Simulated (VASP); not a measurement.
A run of VASP 6.6.1:

File INCAR:

```
PREC = Accurate
ENCUT = 520
EDIFF = 1E-6
ISMEAR = 0
SIGMA = 0.1
LREAL = F
LASPH = T
NELM = 100
ALGO = Fast
ISIF = 2
LWAVE = F
LCHARG = F
GGA = PS
NBANDS = 17
```

Contents of KPOINTS:

```
Automatic mesh
0
Gamma
  15 15 8
```

POSCAR

```
Hf
1.0
    3.1602335628      0.0000000000      0.0000000000
   -1.5801167814      2.7368425473      0.0000000000
    0.0000000000      0.0000000000      4.9962247069
Hf
2
Direct
    0.3333333333      0.6666666667      0.7500000000
    0.6666666667      0.3333333333      0.2500000000
```

Potentials or basis: VASP PAW PBE potentials, release 64 (Hf_pv).

Run with:

```sh
$ cat potpaw_PBE.64/Hf_pv/POTCAR > POTCAR
$ mpirun -np 1 vasp_std > vasp.out
```

Hardware: 1 thread of Intel(R) Xeon(R) 6975P-C (Granite Rapids) (shared host).

Problem. Estimate the wall time of this run.

Solution. Run time: 31 s on 1 thread of Intel(R) Xeon(R) 6975P-C (Granite Rapids), with other jobs on the host, peak memory 0.21 GiB. Counts: scf iterations 15, k points 135.
